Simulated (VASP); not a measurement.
# GaN in VASP: a series of runs

Runs on GaN. Level: PBE. Tasks: single point, relaxation of cell and atoms.

All numbers are computed with VASP 6.6.1; they aren't measurements. Logs are shortened: lines on timing, memory, paths and dates and some standing lists are left out, and cuts for length are marked.

## Step 1: The cell of the first run

The cell holds a disordered packing, 12 atoms: a = 5.293 Å, b = 7.563 Å, c = 4.976 Å, α = 103.52°, β = 67.48°, γ = 125.96°.

## Step 2: Single point, PBE

INCAR reads:

```
SYSTEM = GaN
ALGO = Normal ; EDIFF = 1E-6
ENCUT = 520 ; GGA = PE
ISIF = 2 ; ISMEAR = 0
ISYM = 0 ; LASPH = .TRUE.
LCHARG = .FALSE. ; LREAL = .FALSE.
LWAVE = .FALSE. ; NBANDS = 66
NELM = 60 ; PREC = Accurate
SIGMA = 0.1
```

KPOINTS reads:

```
Automatic mesh
0
Gamma
  3 2 3
  0 0.5 0
```

POSCAR reads:

```
GaN
1.0
    4.8620243140     -1.8414105600      0.9930429959
   -1.9353816423      7.2774098714     -0.6976508355
    0.8880254711     -0.5060821636      4.8696480544
Ga N
6 6
Direct
    0.3979044272      0.8913742092      0.8100779813
    0.7433125575      0.4007498582      0.9534800154
    0.2299580089      0.5441802504      0.3057932557
    0.8704468044      0.7236514265      0.4765857744
    0.4189459865      0.1978026742      0.4506662697
    0.9181564980      0.0490472330      1.1070604439
    0.6125170609      0.8088466862      0.4192029113
    0.6534343197      0.1262643635      0.0511749990
    0.2862923291      0.3065778710      0.2360468122
    0.1274124004      0.9585101183      0.7219206267
    0.1089149748      0.6515812514      0.0791796811
    0.7748456302      0.4507311192      0.5868296690
```

Potentials or basis: VASP PAW PBE potentials, release 64 (Ga_d, N).

Launch:

```console
> cat potpaw_PBE.64/Ga_d/POTCAR potpaw_PBE.64/N/POTCAR > POTCAR
> mpirun -np 1 vasp_std > vasp.out
```

OUTCAR:

```text
SYSTEM = GaN
   EDIFF = 1E-6
   ENCUT = 520
   GGA = PE
   ISIF = 2
   ISMEAR = 0
   ISYM = 0
   LASPH = .TRUE.
   LREAL = .FALSE.
   NELM = 60
   PREC = Accurate

 ion  position               nearest neighbor table
   1  0.398  0.891  0.810-  11 1.93   8 1.96  10 1.98   7 2.01
   2  0.743  0.401  0.953-  12 1.87  11 1.95   8 1.98   9 2.04   5 2.62
   3  0.230  0.544  0.306-   9 1.92  11 1.98   7 2.00  12 2.03   4 2.73
   4  0.870  0.724  0.477-   7 1.94  12 1.98  10 1.98  11 2.05   3 2.73
   5  0.419  0.198  0.451-  10 1.94  12 1.95   9 1.99   8 2.04   2 2.62
   6  0.918  0.049  0.107-   8 1.93   9 1.98  10 2.00   7 2.07
   7  0.613  0.809  0.419-   4 1.94   3 2.00   1 2.01   6 2.07
   8  0.653  0.126  0.051-   6 1.93   1 1.96   2 1.98   5 2.04
   9  0.286  0.307  0.236-   3 1.92   6 1.98   5 1.99   2 2.04
  10  0.127  0.959  0.722-   5 1.94   4 1.98   1 1.98   6 2.00
  11  0.109  0.652  0.079-   1 1.93   2 1.95   3 1.98   4 2.05
  12  0.775  0.451  0.587-   2 1.87   5 1.95   4 1.98   3 2.03

IMPORTANT INFORMATION: All symmetrisations will be switched off!
NOSYMM: (Re-)initialisation of all symmetry stuff for point group C_1.

----------------------------------------------------------------------------------------

                                     Primitive cell

  volume of cell :     148.9271

  direct lattice vectors                    reciprocal lattice vectors
     4.862024314 -1.841410560  0.993042996     0.235587388  0.059123513 -0.036817085
    -1.935381642  7.277409871 -0.697650835     0.056836249  0.153058063  0.005542068
     0.888025471 -0.506082164  4.869648054    -0.039899506  0.009871123  0.213655559

  length of vectors
     5.293033882  7.562612857  4.975759296     0.245667468  0.163364147  0.217573223

  position of ions in fractional coordinates (direct lattice)
     0.397904427  0.891374209  0.810077981
     0.743312557  0.400749858  0.953480015
     0.229958009  0.544180250  0.305793256
     0.870446804  0.723651426  0.476585774
     0.418945986  0.197802674  0.450666270
     0.918156498  0.049047233  0.107060444
     0.612517061  0.808846686  0.419202911
     0.653434320  0.126264363  0.051174999
     0.286292329  0.306577871  0.236046812
     0.127412400  0.958510118  0.721920627
     0.108914975  0.651581251  0.079179681
     0.774845630  0.450731119  0.586829669

  ion indices of the primitive-cell ions
   primitive index   ion index
                 1           1
                 2           2
                 3           3
                 4           4
                 5           5
                 6           6
                 7           7
                 8           8
                 9           9
                10          10
                11          11
                12          12

----------------------------------------------------------------------------------------

 KPOINTS: Automatic mesh

Automatic generation of k-mesh.
 Grid dimensions read from file:
 generate k-points for:    3    2    3

 Generating k-lattice:

  Cartesian coordinates                     Fractional coordinates (reciprocal lattice)
     0.078529129  0.019707838 -0.012272362     0.333333333  0.000000000 -0.000000000
     0.028418124  0.076529032  0.002771034    -0.000000000  0.500000000 -0.000000000
    -0.013299835  0.003290374  0.071218520    -0.000000000  0.000000000  0.333333333

  Length of vectors
     0.081889156  0.081682073  0.072524408

  Shift w.r.t. Gamma in fractional coordinates (k-lattice)
     0.000000000  0.500000000  0.000000000

 Subroutine IBZKPT returns following result:
 ===========================================

 Found      9 irreducible k-points:

 Following reciprocal coordinates:
            Coordinates               Weight
  0.000000  0.250000 -0.000000      2.000000
  0.333333  0.250000 -0.000000      2.000000
 -0.333333  0.250000  0.000000      2.000000
  0.000000  0.250000  0.333333      2.000000
  0.333333  0.250000  0.333333      2.000000
 -0.333333  0.250000  0.333333      2.000000
 -0.000000 -0.250000  0.333333      2.000000
  0.333333 -0.250000  0.333333      2.000000
 -0.333333 -0.250000  0.333333      2.000000
   k-points           NKPTS =      9   k-points in BZ     NKDIM =      9   number of bands    NBANDS=     66
   number of dos      NEDOS =    301   number of ions     NIONS =     12
   total plane-waves  NPLWV =  89600
   dimension x,y,z NGX =    40 NGY =   56 NGZ =   40
   dimension x,y,z NGXF=    80 NGYF=  112 NGZF=   80
   ions per type =               6   6
   NGX,Y,Z   is equivalent  to a cutoff of  12.56, 12.31, 13.36 a.u.
   NGXF,Y,Z  is equivalent  to a cutoff of  25.13, 24.62, 26.73 a.u.
 SYSTEM =  GaN
   PREC   = accura    normal or accurate (medium, high low for compatibility)
   ISTART =      0    job   : 0-new  1-cont  2-samecut
   ICHARG =      2    charge: 1-file 2-atom 10-const
   ISPIN  =      1    spin polarized calculation?
   LNONCOLLINEAR =      F non collinear calculations
   LSORBIT =      F    spin-orbit coupling
   LASPH  =      T    aspherical Exc in radial PAW
   ENCUT  =  520.0 eV  38.22 Ry    6.18 a.u.   9.84 14.06  9.25*2*pi/ulx,y,z
   NELM   =     60;   NELMIN=  2; NELMDL= -5     # of ELM steps
   EDIFF  = 0.1E-05   stopping-criterion for ELM
   LREAL  =      F    real-space projection
   EDIFFG = 0.1E-04   stopping-criterion for IOM
   NSW    =      0    number of steps for IOM
   IBRION =     -1    ionic relax: 0-MD 1-quasi-New 2-CG
   NFREE  =      0    steps in history (QN), initial steepest desc. (CG)
   ISIF   =      2    stress and relaxation
   ISYM   =      0    0-nonsym 1-usesym 2-fastsym
   POTIM  = 0.5000    time-step for ionic-motion
   TEBEG  =    0.0;   TEEND  =   0.0 temperature during run
   PSTRESS=    0.0 pullay stress
   NELECT =     108.0000    total number of electrons
   NUPDOWN=      -1.0000    fix difference up-down
   EMIN   =  10.00;   EMAX   =-10.00  energy-range for DOS
   EFERMI =   0.00;   METHOD = LEGACY
   ISMEAR =     0;   SIGMA  =   0.10  broadening in eV -4-tet -1-fermi 0-gaus
   EFERMI_NEDOS =   21; number of points for ismear=-14 and -15
   IALGO  =     38    algorithm
   IMIX   =      4    mixing-type and parameters
     AMIX     =   0.40;   BMIX     =  1.00
     AMIX_MAG =   1.60;   BMIX_MAG =  1.00
  volume/ion in A,a.u.               =      12.41        83.75
  Fermi-wavevector in a.u.,A,eV,Ry     =   1.470815  2.779438 29.433450  2.163298
  Thomas-Fermi vector in A             =   2.586026
   LORBIT       =      0    0 simple, 1 ext, 2 COOP (PROOUT), +10 PAW based schemes
   GGA     = PE    functional components
   LHFCALC =     F    Hartree Fock is set to
   AEXX    =    0.0000 exact exchange contribution
   IVDW    =     0    specifies the selected vdW correction
   LEPSILON=     F    determine dielectric tensor
   LRPA    =     F    only Hartree local field effects (RPA)
 non-spin polarized calculation
 Gauss-broadening in eV      SIGMA  =   0.10
  energy-cutoff  :      520.00
  volume of cell :      148.93
 maximum number of plane-waves:      4023
   NGX = 19   NGY = 29   NGZ = 19

 number of electron     107.9999991 magnetization

 Free energy of the ion-electron system (eV)
  ---------------------------------------------------
  ext. energy  EPLUGINS =         0.00000000
  ---------------------------------------------------
  free energy    TOTEN  =       -70.96983902 eV

  energy without entropy =      -70.96983902  energy(sigma->0) =      -70.96983902

 E-fermi :   4.8911     XC(G=0): -11.1362

 val. band max:        4.4239788425   @ k =   0.0000   0.2500  -0.0000
 cond. band min:       6.8428300144   @ k =   0.0000   0.2500  -0.0000
 fundamental gap:      2.4188511718
 Fermi energy:         4.8910645876

 k-point     1 :       0.0000    0.2500   -0.0000
  band No.  band energies     occupation
      1     -11.2033      2.00000
      2     -10.5995      2.00000
      3     -10.3392      2.00000
      4     -10.3013      2.00000
      5     -10.2283      2.00000
      6     -10.1870      2.00000
[... 58 lines left out ...]
     65      12.4017      0.00000
     66      12.6709      0.00000

 k-point     2 :       0.3333    0.2500   -0.0000
  band No.  band energies     occupation
      1     -10.8509      2.00000
      2     -10.6809      2.00000
      3     -10.3814      2.00000
      4     -10.3323      2.00000
      5     -10.2251      2.00000
      6     -10.1990      2.00000
[... 58 lines left out ...]
     65      12.0930      0.00000
     66      12.2646      0.00000

 k-point     3 :      -0.3333    0.2500    0.0000
  band No.  band energies     occupation
      1     -11.0767      2.00000
      2     -10.5144      2.00000
      3     -10.3843      2.00000
      4     -10.3286      2.00000
      5     -10.2218      2.00000
      6     -10.1889      2.00000
[... 58 lines left out ...]
     65      12.1884      0.00000
     66      12.7924      0.00000

 k-point     4 :       0.0000    0.2500    0.3333
  band No.  band energies     occupation
      1     -10.9279      2.00000
      2     -10.5454      2.00000
      3     -10.4387      2.00000
      4     -10.2988      2.00000
      5     -10.2469      2.00000
      6     -10.2014      2.00000
[... 58 lines left out ...]
     65      12.2651      0.00000
     66      12.6618      0.00000

 k-point     5 :       0.3333    0.2500    0.3333
  band No.  band energies     occupation
      1     -10.7423      2.00000
      2     -10.6244      2.00000
      3     -10.4029      2.00000
      4     -10.3271      2.00000
      5     -10.2503      2.00000
      6     -10.2242      2.00000
[... 58 lines left out ...]
     65      12.2959      0.00000
     66      12.7087      0.00000

 k-point     6 :      -0.3333    0.2500    0.3333
  band No.  band energies     occupation
      1     -10.7749      2.00000
      2     -10.5463      2.00000
      3     -10.4425      2.00000
      4     -10.3666      2.00000
      5     -10.2337      2.00000
      6     -10.1952      2.00000
[... 58 lines left out ...]
     65      12.3640      0.00000
     66      12.8619      0.00000

 k-point     7 :      -0.0000   -0.2500    0.3333
  band No.  band energies     occupation
      1     -10.9198      2.00000
      2     -10.5668      2.00000
      3     -10.4509      2.00000
      4     -10.2981      2.00000
      5     -10.2335      2.00000
      6     -10.1929      2.00000
[... 58 lines left out ...]
     65      12.3651      0.00000
     66      12.7143      0.00000

 k-point     8 :       0.3333   -0.2500    0.3333
  band No.  band energies     occupation
      1     -10.9215      2.00000
      2     -10.5189      2.00000
      3     -10.4169      2.00000
      4     -10.3059      2.00000
      5     -10.2521      2.00000
      6     -10.2093      2.00000
[... 58 lines left out ...]
     65      12.4558      0.00000
     66      12.8575      0.00000

 k-point     9 :      -0.3333   -0.2500    0.3333
  band No.  band energies     occupation
      1     -10.6865      2.00000
      2     -10.5588      2.00000
      3     -10.4353      2.00000
      4     -10.3454      2.00000
      5     -10.2509      2.00000
      6     -10.2262      2.00000
[... 58 lines left out ...]
     65      12.1384      0.00000
     66      12.6069      0.00000

------------------------ aborting loop because EDIFF is reached ----------------------------------------

  FORCE on cell =-STRESS in cart. coord.  units (eV):
  Direction    XX          YY          ZZ          XY          YZ          ZX
  --------------------------------------------------------------------------------------
  -------------------------------------------------------------------------------------
  Total        0.1252907      0.0116615      0.1188634      0.0712632      0.0373813     -0.0447037
  in kB        1.3478933      0.1254560      1.2787477      0.7666591      0.4021530     -0.4809277
  external PRESSURE =       0.9173657 kB  Pullay stress =       0.0000000 kB

 VOLUME and BASIS-vectors are now :
 -----------------------------------------------------------------------------
  energy-cutoff  :      520.00
  volume of cell :      148.93
      direct lattice vectors                 reciprocal lattice vectors
     4.862024314 -1.841410560  0.993042996     0.235587388  0.059123513 -0.036817085
    -1.935381642  7.277409871 -0.697650835     0.056836249  0.153058063  0.005542068
     0.888025471 -0.506082164  4.869648054    -0.039899506  0.009871123  0.213655559

 POSITION                                       TOTAL-FORCE (eV/Angst)
 -----------------------------------------------------------------------------------
      0.92884      5.34422      3.71806         0.006614     -0.003336      0.011323
      3.68511      1.06514      5.10167         0.012579      0.006101     -0.018321
      0.33642      3.38202      1.33782        -0.001428     -0.005888     -0.008848
      3.25481      3.42227      2.68034        -0.003435     -0.005737      0.000917
      2.05431      0.43997      2.47262         0.000169      0.009177      0.006566
      4.46425     -1.38795      1.39890        -0.003611      0.006243      0.001026
      1.78491      4.54626      2.08533         0.001421      0.003482     -0.002006
      2.97809     -0.31026      0.81000         0.004795     -0.004489     -0.007895
      1.00823      1.58445      1.21988        -0.004960     -0.003852      0.008568
     -0.59452      6.37550      2.97332        -0.002472     -0.002167     -0.001403
     -0.66120      4.50120      0.03916         0.003313      0.006642     -0.011006
      3.41610      1.55636      3.31266        -0.012984     -0.006177      0.021079
 -----------------------------------------------------------------------------------
    total drift:                               -0.000279      0.000072     -0.000125

  FREE ENERGIE OF THE ION-ELECTRON SYSTEM (eV)
  ---------------------------------------------------
  free  energy   TOTEN  =       -70.9698390177 eV

  energy  without entropy=      -70.9698390177  energy(sigma->0) =      -70.96983902
```

It took 2 min on 1 thread of Intel Xeon Platinum 8559C (Emerald Rapids), shared host; peak memory 0.29 GiB.

Results:

| Item | Value |
| --- | --- |
| Free energy | -70.9698 eV |
| Pressure | 0.1 GPa |
| Largest force | 0.026 eV/Å |
| Band gap on the k mesh | 2.42 eV |

Forces in eV/Å, atoms in the order of the input:
```
Ga   0.007 -0.003  0.011
Ga   0.013  0.006 -0.018
Ga  -0.001 -0.006 -0.009
Ga  -0.003 -0.006  0.001
Ga   0.000  0.009  0.007
Ga  -0.004  0.006  0.001
N    0.001  0.003 -0.002
N    0.005 -0.004 -0.008
N   -0.005 -0.004  0.009
N   -0.002 -0.002 -0.001
N    0.003  0.007 -0.011
N   -0.013 -0.006  0.021
```

Caveat: the k points lie up to 0.51 Å⁻¹ apart.

## Step 3: Single point, PBE

This run uses another cell than the first one, of 12.85 Å³/atom.

INCAR reads:

```
  PREC = Accurate
  ENCUT = 520
  EDIFF = 1E-7
  ISMEAR = 0
  SIGMA = 0.1
  LREAL = False
  LASPH = True
  NELM = 60
  ALGO = Normal
  ISIF = 2
  LWAVE = False
  LCHARG = False
  GGA = PE
  NBANDS = 66
  ISYM = 0
```

KPOINTS reads:

```
Automatic mesh
0
Gamma
  3 3 3
```

POSCAR reads:

```
GaN
1.0
    5.2160525553      1.3338384274     -0.0400825824
    1.3531416453      5.5302825481      0.0017893543
   -0.0196490698     -0.0397892634      5.7040955838
Ga N
6 6
Direct
    0.6722248654      0.0792664884      0.3012716776
    0.5143428783      0.3670910402      0.8132940696
    0.0103795686      0.3955670498      0.1296452739
    1.1544664607      0.0890846410      0.6199052441
    0.6886539528      0.7115186772      0.6375692548
    0.3458173632      0.7544963695      0.1402168269
    0.3232647575      0.7563574744      0.7872663691
    0.5284354612      0.0993942957      0.6150049991
    0.7071369989      0.7094574102      0.2801930527
    0.3817865467      0.3822782854      0.1327564192
    0.8897288989      0.3785010625      0.8033822079
    1.0423702877      0.0702779627      0.2913115972
```

Potentials or basis: VASP PAW PBE potentials, release 64 (Ga_d, N).

Launch:

```console
> cat potpaw_PBE.64/Ga_d/POTCAR potpaw_PBE.64/N/POTCAR > POTCAR
> mpirun -np 1 vasp_std > vasp.out
```

Run time: 3.1 min. Hardware: 1 thread of Intel Xeon Platinum 8559C (Emerald Rapids), shared host; peak memory 0.28 GiB.

The run converged. Its results:

* Free energy: -70.5142 eV
* Pressure: 0.1 GPa
* Largest force: 0.040 eV/Å
* Band gap on the k mesh: 1.24 eV

Forces on the atoms (eV/Å):
```
Ga  -0.004  0.013  0.000
Ga  -0.016 -0.025 -0.020
Ga   0.005  0.008 -0.002
Ga  -0.013 -0.006  0.013
Ga   0.019  0.001  0.007
Ga  -0.002  0.003  0.006
N   -0.025  0.009 -0.007
N    0.013  0.035  0.015
N    0.008 -0.010 -0.012
N    0.002 -0.016  0.006
N    0.017 -0.009 -0.005
N   -0.005 -0.002 -0.001
```

Stress tensor (GPa, compression positive):
```
 0.15  0.06 -0.01
 0.06  0.11 -0.03
-0.01 -0.03  0.12
```

Levels at points of the mesh, in eV from the valence-band top:
```tsv
k point	band 52	band 53	band 54	band 55	band 56	band 57
(0.00, 0.00, 0.00)	-0.38	-0.22	0.00	1.24	4.22	5.35
```

Caveat: the k points lie up to 0.44 Å⁻¹ apart.

(Part 1 of 2 ends here.)
